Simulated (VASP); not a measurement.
# LaTlS2 in VASP: notebook

Aim: see how the results for LaTlS2 move with the level of theory and the settings. Levels: PBEsol, r2SCAN+rVV10. Tasks: single point.

Everything below comes from runs of VASP 6.6.1. Logs are shortened: lines on timing, memory, paths and dates and some standing lists are left out, and cuts for length are marked.

## (1) The cell of the first run

The typed cell holds 8 atoms: a = 8.343 Å, b = 4.171 Å, c = 5.909 Å, α = 89.85°, β = 89.96°, γ = 89.99°.

## (2) Single point, PBEsol

The input, INCAR:

```
SYSTEM = LaTlS2
ALGO = Normal ; EDIFF = 1E-6
ENCUT = 520 ; GGA = PS
ISIF = 2 ; ISMEAR = -1
LASPH = .True. ; LCHARG = .False.
LREAL = .False. ; LWAVE = .False.
NBANDS = 46 ; NELM = 100
PREC = Accurate ; SIGMA = 0.05
```

The input, KPOINTS:

```
k-points
0
Gamma
  2 4 4
  0 0 0
```

The input, POSCAR:

```
LaTlS2
1.0
    8.3427192041      0.0010447669      0.0031387588
    0.0005077559      4.1713320314      0.0055378354
    0.0018367710      0.0071344982      5.9091751973
Tl S La
2 4 2
Direct
   -0.0007807132     -0.0092906932      0.0023022174
    0.4992059045     -0.0092772381      0.0022766339
   -0.0010684809     -0.0086672149      0.5023020007
    0.2492048176      0.4906953372      0.0021027746
    0.4989238536     -0.0086676977      0.5022629858
    0.7491891928      0.4906915598      0.0027079705
    0.2489308715      0.4913112888      0.5022687836
    0.7489207706      0.4913238034      0.5024360330
```

Potentials or basis: VASP PAW PBE potentials, release 64 (Tl_d, S, La).

Run with:

```sh
cat potpaw_PBE.64/Tl_d/POTCAR potpaw_PBE.64/S/POTCAR potpaw_PBE.64/La/POTCAR > POTCAR
mpirun -np 1 vasp_std > vasp.out
```

OUTCAR:

```text
SYSTEM = LaTlS2
   EDIFF = 1E-6
   ENCUT = 520
   GGA = PS
   ISIF = 2
   ISMEAR = -1
   LASPH = .True.
   LREAL = .False.
   NELM = 100
   PREC = Accurate

 ion  position               nearest neighbor table
   1  0.999  0.991  0.002-   4 2.95   6 2.95   4 2.95   6 2.95   3 2.95   3 2.95
   2  0.499  0.991  0.002-   4 2.95   6 2.95   6 2.95   4 2.95   5 2.95   5 2.95
   3  0.999  0.991  0.502-   8 2.95   7 2.95   7 2.95   8 2.95   1 2.95   1 2.95
   4  0.249  0.491  0.002-   2 2.95   1 2.95   1 2.95   2 2.95   7 2.95   7 2.96
   5  0.499  0.991  0.502-   7 2.95   8 2.95   8 2.95   7 2.95   2 2.95   2 2.95
   6  0.749  0.491  0.003-   2 2.95   1 2.95   2 2.95   1 2.95   8 2.95   8 2.96
   7  0.249  0.491  0.502-   5 2.95   3 2.95   3 2.95   5 2.95   4 2.95   4 2.96
   8  0.749  0.491  0.502-   5 2.95   3 2.95   5 2.95   3 2.95   6 2.95   6 2.96

  LATTYP: Found a triclinic cell.
 ALAT       =     5.9091797897
 B/A-ratio  =     0.7059077379
 C/A-ratio  =     1.4118236637
 COS(alpha) =     0.0002474553
 COS(beta)  =     0.0006872117
 COS(gamma) =     0.0025349870

  Lattice vectors:

 A1 = (  -0.0018367710,  -0.0071344982,  -5.9091751973)
 A2 = (  -0.0005077559,  -4.1713320314,  -0.0055378354)
 A3 = (  -8.3427192041,  -0.0010447669,  -0.0031387588)

Analysis of symmetry for initial positions (statically):
=====================================================================
 Subroutine PRICEL returns:
 Original cell was already a primitive cell.

 Routine SETGRP: Setting up the symmetry group for a
 triclinic supercell.

 Subroutine GETGRP returns: Found  1 space group operations
 (whereof  1 operations were pure point group operations)
 out of a pool of  2 trial point group operations.

The static configuration has the point symmetry C_1 .

Analysis of symmetry for dynamics (positions and initial velocities):
=====================================================================
 Subroutine PRICEL returns:
 Original cell was already a primitive cell.

 Routine SETGRP: Setting up the symmetry group for a
 triclinic supercell.

 Subroutine GETGRP returns: Found  1 space group operations
 (whereof  1 operations were pure point group operations)
 out of a pool of  2 trial point group operations.

The dynamic configuration has the point symmetry C_1 .

 Subroutine INISYM returns: Found  1 space group operations
 (whereof  1 operations are pure point group operations),
 and found     1 'primitive' translations

----------------------------------------------------------------------------------------

                                     Primitive cell

  volume of cell :     205.6404

  direct lattice vectors                    reciprocal lattice vectors
     8.342719204  0.001044767  0.003138759     0.119865011 -0.000014541 -0.000037241
     0.000507756  4.171332031  0.005537835    -0.000029913  0.239731963 -0.000289433
     0.001836771  0.007134498  5.909175197    -0.000063640 -0.000224659  0.169228646

  length of vectors
     8.342719860  4.171335738  5.909179790     0.119865018  0.239732140  0.169228807

  position of ions in fractional coordinates (direct lattice)
     0.999219287  0.990709307  0.002302217
     0.499205905  0.990722762  0.002276634
     0.998931519  0.991332785  0.502302001
     0.249204818  0.490695337  0.002102775
     0.498923854  0.991332302  0.502262986
     0.749189193  0.490691560  0.002707970
     0.248930872  0.491311289  0.502268784
     0.748920771  0.491323803  0.502436033

  ion indices of the primitive-cell ions
   primitive index   ion index
                 1           1
                 2           2
                 3           3
                 4           4
                 5           5
                 6           6
                 7           7
                 8           8

----------------------------------------------------------------------------------------

 KPOINTS: k-points

Automatic generation of k-mesh.
 Grid dimensions read from file:
 generate k-points for:    2    4    4

 Generating k-lattice:

  Cartesian coordinates                     Fractional coordinates (reciprocal lattice)
     0.059932506 -0.000007271 -0.000018620     0.500000000  0.000000000  0.000000000
    -0.000007478  0.059932991 -0.000072358    -0.000000000  0.250000000 -0.000000000
    -0.000015910 -0.000056165  0.042307162    -0.000000000  0.000000000  0.250000000

  Length of vectors
     0.059932509  0.059933035  0.042307202

  Shift w.r.t. Gamma in fractional coordinates (k-lattice)
     0.000000000  0.000000000  0.000000000

 Subroutine IBZKPT returns following result:
 ===========================================

 Found     20 irreducible k-points:

 Following reciprocal coordinates:
            Coordinates               Weight
  0.000000  0.000000  0.000000      1.000000
  0.500000  0.000000  0.000000      1.000000
 -0.000000  0.250000 -0.000000      2.000000
  0.500000  0.250000  0.000000      2.000000
 -0.000000  0.500000 -0.000000      1.000000
  0.500000  0.500000 -0.000000      1.000000
[... 12 lines left out ...]
  0.000000  0.500000  0.500000      1.000000
  0.500000  0.500000  0.500000      1.000000
   k-points           NKPTS =     20   k-points in BZ     NKDIM =     20   number of bands    NBANDS=     46
   number of dos      NEDOS =    301   number of ions     NIONS =      8
   total plane-waves  NPLWV =  98304
   dimension x,y,z NGX =    64 NGY =   32 NGZ =   48
   dimension x,y,z NGXF=   128 NGYF=   64 NGZF=   96
   ions per type =               2   4   2
   NGX,Y,Z   is equivalent  to a cutoff of  12.75, 12.75, 13.50 a.u.
   NGXF,Y,Z  is equivalent  to a cutoff of  25.51, 25.51, 27.01 a.u.
 SYSTEM =  LaTlS2
   PREC   = accura    normal or accurate (medium, high low for compatibility)
   ISTART =      0    job   : 0-new  1-cont  2-samecut
   ICHARG =      2    charge: 1-file 2-atom 10-const
   ISPIN  =      1    spin polarized calculation?
   LNONCOLLINEAR =      F non collinear calculations
   LSORBIT =      F    spin-orbit coupling
   LASPH  =      T    aspherical Exc in radial PAW
   ENCUT  =  520.0 eV  38.22 Ry    6.18 a.u.  15.51  7.76 10.99*2*pi/ulx,y,z
   NELM   =    100;   NELMIN=  2; NELMDL= -5     # of ELM steps
   EDIFF  = 0.1E-05   stopping-criterion for ELM
   LREAL  =      F    real-space projection
   EDIFFG = 0.1E-04   stopping-criterion for IOM
   NSW    =      0    number of steps for IOM
   IBRION =     -1    ionic relax: 0-MD 1-quasi-New 2-CG
   NFREE  =      0    steps in history (QN), initial steepest desc. (CG)
   ISIF   =      2    stress and relaxation
   ISYM   =      2    0-nonsym 1-usesym 2-fastsym
   POTIM  = 0.5000    time-step for ionic-motion
   TEBEG  =    0.0;   TEEND  =   0.0 temperature during run
   PSTRESS=    0.0 pullay stress
   NELECT =      72.0000    total number of electrons
   NUPDOWN=      -1.0000    fix difference up-down
   EMIN   =  10.00;   EMAX   =-10.00  energy-range for DOS
   EFERMI =   0.00;   METHOD = LEGACY
   ISMEAR =    -1;   SIGMA  =   0.05  broadening in eV -4-tet -1-fermi 0-gaus
   EFERMI_NEDOS =   21; number of points for ismear=-14 and -15
   IALGO  =     38    algorithm
   IMIX   =      4    mixing-type and parameters
     AMIX     =   0.40;   BMIX     =  1.00
     AMIX_MAG =   1.60;   BMIX_MAG =  1.00
  volume/ion in A,a.u.               =      25.71       173.47
  Fermi-wavevector in a.u.,A,eV,Ry     =   1.153850  2.180461 18.114398  1.331371
  Thomas-Fermi vector in A             =   2.290491
   LORBIT       =      0    0 simple, 1 ext, 2 COOP (PROOUT), +10 PAW based schemes
   GGA     = PS    functional components
   LHFCALC =     F    Hartree Fock is set to
   AEXX    =    0.0000 exact exchange contribution
   IVDW    =     0    specifies the selected vdW correction
   LEPSILON=     F    determine dielectric tensor
   LRPA    =     F    only Hartree local field effects (RPA)
 non-spin polarized calculation
  energy-cutoff  :      520.00
  volume of cell :      205.64
 maximum number of plane-waves:      5562
 NGX is ok and might be reduce to    64
   NGX = 31   NGY = 15   NGZ = 21

 number of electron      72.0000000 magnetization

 Free energy of the ion-electron system (eV)
  ---------------------------------------------------
  ext. energy  EPLUGINS =         0.00000000
  ---------------------------------------------------
  free energy    TOTEN  =       -44.21590215 eV

  energy without entropy =      -44.18597837  energy(sigma->0) =      -44.20094026

 E-fermi :   6.9587     XC(G=0):  -9.9449

 val. band max:        6.9512574529   @ k =  -0.0000   0.5000  -0.0000
 cond. band min:       7.0304535208   @ k =   0.5000   0.0000   0.5000
 fundamental gap:      0.0791960678
 Fermi energy:         6.9586551301

 k-point     1 :       0.0000    0.0000    0.0000
  band No.  band energies     occupation
      1     -26.4908      2.00000
      2     -26.4681      2.00000
      3     -10.7660      2.00000
      4     -10.2553      2.00000
      5     -10.2167      2.00000
      6     -10.1355      2.00000
[... 38 lines left out ...]
     45       8.5406      0.00000
     46       8.5505      0.00000

 k-point     2 :       0.5000    0.0000    0.0000
  band No.  band energies     occupation
      1     -26.4795      2.00000
      2     -26.4795      2.00000
      3     -10.4788      2.00000
      4     -10.4787      2.00000
      5     -10.2361      2.00000
      6     -10.2361      2.00000
[... 38 lines left out ...]
     45       8.5081      0.00000
     46       8.5346      0.00000

 k-point     3 :      -0.0000    0.2500   -0.0000
  band No.  band energies     occupation
      1     -26.4795      2.00000
      2     -26.4579      2.00000
      3     -10.6161      2.00000
      4     -10.4787      2.00000
      5     -10.2620      2.00000
      6     -10.2361      2.00000
[... 822 lines left out ...]
     45       8.3472      0.00000
     46       8.4515      0.00000

 k-point    20 :       0.5000    0.5000    0.5000
  band No.  band energies     occupation
      1     -26.4574      2.00000
      2     -26.4574      2.00000
      3     -10.6105      2.00000
      4     -10.6104      2.00000
      5     -10.3176      2.00000
      6     -10.3176      2.00000
[... 38 lines left out ...]
     45       8.3525      0.00000
     46       8.3603      0.00000

------------------------ aborting loop because EDIFF is reached ----------------------------------------

  FORCE on cell =-STRESS in cart. coord.  units (eV):
  Direction    XX          YY          ZZ          XY          YZ          ZX
  --------------------------------------------------------------------------------------
  -------------------------------------------------------------------------------------
  Total       -0.0371803     -0.0378158     -0.0773242     -0.0184446     -0.0147811     -0.0040386
  in kB       -0.2896778     -0.2946292     -0.6024453     -0.1437052     -0.1151618     -0.0314657
  external PRESSURE =      -0.3955841 kB  Pullay stress =       0.0000000 kB

 VOLUME and BASIS-vectors are now :
 -----------------------------------------------------------------------------
  energy-cutoff  :      520.00
  volume of cell :      205.64
      direct lattice vectors                 reciprocal lattice vectors
     8.342719204  0.001044767  0.003138759     0.119865011 -0.000014541 -0.000037241
     0.000507756  4.171332031  0.005537835    -0.000029913  0.239731963 -0.000289433
     0.001836771  0.007134498  5.909175197    -0.000063640 -0.000224659  0.169228646

 POSITION                                       TOTAL-FORCE (eV/Angst)
 -----------------------------------------------------------------------------------
      8.33671      4.13364      0.02223        -0.001585      0.001062      0.000923
      4.16524      4.13317      0.02051        -0.001112      0.000941      0.000906
      8.33523      4.13981      2.97682        -0.000325     -0.000023      0.000344
      2.07930      2.04713      0.01593        -0.000144      0.000297     -0.000490
      4.16381      4.13928      2.97502        -0.000025     -0.000012      0.000555
      6.25053      2.04764      0.02107         0.000433      0.000347     -0.001747
      2.07793      2.05327      2.97150         0.001168     -0.001205     -0.000705
      6.24921      2.05384      2.97405         0.001590     -0.001408      0.000216
 -----------------------------------------------------------------------------------
    total drift:                                0.000262     -0.000098     -0.000362

  FREE ENERGIE OF THE ION-ELECTRON SYSTEM (eV)
  ---------------------------------------------------
  free  energy   TOTEN  =       -44.2159021523 eV

  energy  without entropy=      -44.1859783706  energy(sigma->0) =      -44.20094026
```

Run time: 1.9 min. Hardware: 1 thread of Intel Xeon 6975P-C (Granite Rapids), shared host; peak memory 0.41 GiB.

Results:

```
Free energy            : -44.2159 eV
Pressure               : 0.0 GPa
Band gap on the k mesh : zero (bands 36 and 37 overlap by 0.39 eV)
```

Forces on the atoms (eV/Å):
```
Tl  -0.002  0.001  0.001
Tl  -0.001  0.001  0.001
S    0.000  0.000  0.000
S    0.000  0.000  0.000
S    0.000  0.000  0.001
S    0.000  0.000 -0.002
La   0.001 -0.001 -0.001
La   0.002 -0.001  0.000
```

Levels at points of the mesh, in eV from the Fermi level:
```csv
k point,band 32,band 33,band 34,band 35,band 36,band 37,band 38,band 39,band 40,band 41
"(0.00, 0.00, 0.00)",-2.66,-2.52,-2.40,-1.85,-1.05,0.29,1.11,1.22,1.27,1.34
"(0.50, 0.00, 0.00)",-2.47,-2.39,-2.39,-1.24,-1.24,0.09,0.09,1.13,1.13,1.38
"(0.00, 0.50, 0.00)",-3.07,-2.52,-2.43,-1.85,-0.01,-0.01,0.29,1.11,1.22,1.34
"(0.50, 0.50, 0.00)",-3.11,-2.48,-2.48,-1.88,-1.88,0.61,0.61,0.72,0.72,1.23
"(0.00, 0.00, 0.50)",-3.02,-2.27,-2.04,-1.07,-1.03,0.38,0.58,0.75,1.11,1.21
"(0.50, 0.00, 0.50)",-2.63,-2.49,-2.48,-0.75,-0.75,0.07,0.07,1.18,1.18,1.24
"(0.00, 0.50, 0.50)",-3.27,-2.27,-2.04,-1.07,0.38,0.58,0.75,1.11,1.21,1.34
"(0.50, 0.50, 0.50)",-3.62,-2.97,-2.96,-1.06,-1.06,1.05,1.05,1.23,1.23,1.23
```

Caveat: the k points lie up to 0.38 Å⁻¹ apart; the PAW data sets were made with another functional, which shifts forces and pressure a little; spin-orbit coupling is left out, which moves the levels of the heavy elements.

## (3) Single point, r2SCAN+rVV10

The input, POSCAR:

```
LaTlS2
1.0
    4.2490301191      0.0000000000      0.0000000000
    0.0000000000      4.2490301191      0.0000000000
    0.0000000000      0.0000000000      5.9151135152
Tl S La
1 2 1
Direct
    0.0000000000      0.0000000000      0.0000000000
    0.0000000000      0.0000000000      0.5000000000
    0.5000000000      0.5000000000      0.0000000000
    0.5000000000      0.5000000000      0.5000000000
```

The input, INCAR.step1:

```
SYSTEM = LaTlS2
  PREC = Accurate
  ENCUT = 520
  ISMEAR = -1
  SIGMA = 0.03
  LREAL = .False.
  LASPH = .True.
  NELM = 100
  NBANDS = 26
  GGA = PE
  ALGO = Normal
  EDIFF = 1E-4
  LWAVE = .True.
  LCHARG = .False.
```

The input, INCAR.step2:

```
SYSTEM = LaTlS2
  PREC = Accurate
  ENCUT = 520
  EDIFF = 1E-7
  ISMEAR = -1
  SIGMA = 0.03
  LREAL = .False.
  LASPH = .True.
  NELM = 100
  ALGO = Normal
  ISIF = 2
  LWAVE = .False.
  LCHARG = .False.
  METAGGA = R2SCAN
  LMIXTAU = .True.
  LUSE_VDW = .True.
  IVDW_NL = 2
  BPARAM = 11.95
  CPARAM = 0.0093
  NBANDS = 26
  ISTART = 1
```

The input, KPOINTS:

```
regular mesh
0
Gamma
  8 8 6
  0 0 0
```

Potentials or basis: VASP PAW PBE potentials, release 64 (Tl_d, S, La).

Run with:

```sh
cat potpaw_PBE.64/Tl_d/POTCAR potpaw_PBE.64/S/POTCAR potpaw_PBE.64/La/POTCAR > POTCAR
cp INCAR.step1 INCAR
mpirun -np 1 vasp_std > vasp.out
cp INCAR.step2 INCAR
mpirun -np 1 vasp_std > vasp.out
```

It took 5.1 min on 1 thread of Intel Xeon 6975P-C (Granite Rapids), shared host; peak memory 0.54 GiB.

The run converged. Its results:

```
Free energy            : -104.2733 eV
Pressure               : -0.1 GPa
Band gap on the k mesh : zero (bands 18 and 19 overlap by 1.16 eV)
```

Stress tensor (GPa, compression positive):
```
 0.09  0.00  0.00
 0.00  0.09  0.00
 0.00  0.00 -0.41
```

Levels at points of the mesh, in eV from the Fermi level:
```tsv
k point	band 15	band 16	band 17	band 18	band 19	band 20	band 21	band 22
(0.00, 0.00, 0.00)	-3.17	-2.37	-2.37	-2.18	-0.51	1.66	1.84	1.97
(0.50, 0.00, 0.00)	-4.26	-2.30	-1.59	0.50	1.51	1.64	1.74	1.81
(0.50, 0.50, 0.00)	-3.85	-2.97	-2.97	-2.21	0.59	0.59	1.72	1.72
(0.00, 0.00, 0.50)	-2.97	-2.73	-2.73	-0.73	-0.48	1.63	1.83	1.83
(0.50, 0.00, 0.50)	-3.70	-1.99	-1.79	0.65	1.14	1.35	1.52	1.64
(0.50, 0.50, 0.50)	-3.64	-3.29	-3.29	-0.72	1.72	1.72	1.76	1.76
```

Caveat: the PAW data sets were made with another functional, which shifts forces and pressure a little; spin-orbit coupling is left out, which moves the levels of the heavy elements.

The gap in the log of VASP goes by the Fermi energy; the results here count the filled bands.